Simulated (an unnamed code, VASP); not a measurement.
# One calculation of Ag, two programs

Contents of INCAR:

```
  ALGO = Fast
  EDIFF = 1E-7
  ENCUT = 520
  GGA = PS
  ISIF = 2
  ISMEAR = 0
  LASPH = T
  LCHARG = F
  LREAL = F
  LWAVE = F
  NBANDS = 18
  NELM = 100
  PREC = Accurate
  SIGMA = 0.15
```

KPOINTS

```
k-points
0
Gamma
  24 24 14
```

Contents of POSCAR:

```
Ag
1.0
    3.0964276819      0.0000000000      0.0000000000
   -1.5482138409      2.6815850335      0.0000000000
    0.0000000000      0.0000000000      4.8783435261
Ag
2
Direct
    0.3333333333      0.6666666667      0.2500000000
    0.6666666667      0.3333333333      0.7500000000
```

Input for the unnamed code:

```yaml
crystal:
  lattice:
    - [3.0964276819, 0.0, 0.0]
    - [-1.5482138409, 2.6815850335, 0.0]
    - [0.0, 0.0, 4.8783435261]
  atoms:
    - { symbol: Ag, position: [0.3333333333, 0.6666666667, 0.25] }
    - { symbol: Ag, position: [0.6666666667, 0.3333333333, 0.75] }
basis:
  ecutwfc: 420
kpoints:
  mp_grid: { grid: [24, 24, 14] }
hamiltonian:
  xc: pbesol
scf:
  occupations: { method: gaussian, width: 0.15 }
output:
  forces: true
  stress: true
  eigenvalues: true
  write_density: true
  write_potential: true
  elf: true
  volumetric_format: npy
```

Change from the starting cell: strain +0.080 along x and y, +0.040 along z, atoms carried along.

Alike in both runs: task single point; functional PBEsol; k mesh 24 × 24 × 14; occupations gaussian, width 0.15 eV; no spin polarisation.

|  | VASP | unnamed code |
| --- | --- | --- |
| version | VASP 6.6.1 | unnamed code |
| potentials or method | VASP PAW PBE potentials, release 64 (Ag) | scalar-relativistic, plane waves, PAW |
| plane-wave cutoff (eV) | 520 | 420 |
| valence electrons in the cell | 22 | 38 |

```csv
,VASP,unnamed code,unnamed code less VASP
gap on the k mesh at the Fermi level (eV),none,none,-
pressure (GPa),-13.1,-13.0,+0.07
"traceless stress, the component that is largest in VASP (GPa)",1.05,1.06,+0.013
```

VASP's potentials were made for PBE, not for PBEsol. A gap of «none» marks a metal or a gap that the smearing closes. VASP's potentials hold 22 valence electrons a cell and the unnamed code's 38, so a difference there can come from the potentials and not from the codes.

Time and hardware:

- unnamed code: 13 s of wall time on 2 threads of an Arm Neoverse V1, started by `dft run input.yaml --threads 2 --pin off --max-ram 5120MiB --backend cpu --events-out ev --progress --plain --runs-dir out`.

Each time is that of a single run on a shared host, so it is rough. A run may also have computed things that aren't shown. The unnamed code was a development build.
